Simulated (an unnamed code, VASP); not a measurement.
## One calculation of MgI2, two programs

```xyz
3
Lattice="0.0000 3.8425 3.8425 3.8425 0.0000 3.8425 3.8425 3.8425 0.0000" Properties=species:S:1:pos:R:3 pbc="T T T"
Mg    0.0000    0.0000    0.0000
I     1.9212    1.9212    1.9212
I     5.7637    5.7637    5.7637
```

Change from the starting cell: hydrostatic strain +2.3%.

Alike in both runs: task single point; functional HSE06; k mesh 4 × 4 × 4; no spin polarisation.

|  | VASP | unnamed code |
| --- | --- | --- |
| version | VASP 6.6.1 | unnamed code |
| potentials or method | VASP PAW PBE potentials, release 64 (Mg, I) | plane waves, PAW |
| plane-wave cutoff (eV) | 520 | 420 |
| occupations | gaussian, width 0.01 eV | fixed |
| valence electrons in the cell | 16 | 44 |

The unnamed code gave:

```
gap on the k mesh at the Fermi level (eV) : 1.28
pressure (GPa)                            : -2.2
```

Task: What did VASP give for the same quantities?

Result: gap on the k mesh at the Fermi level (eV): 1.23; pressure (GPa): -2.3.

VASP's potentials hold 16 valence electrons a cell and the unnamed code's 44, so a difference there can come from the potentials and not from the codes. The unnamed code's warnings: stress exchange threshold loose, stress scf threshold loose.

Neither program's run includes spin-orbit coupling.
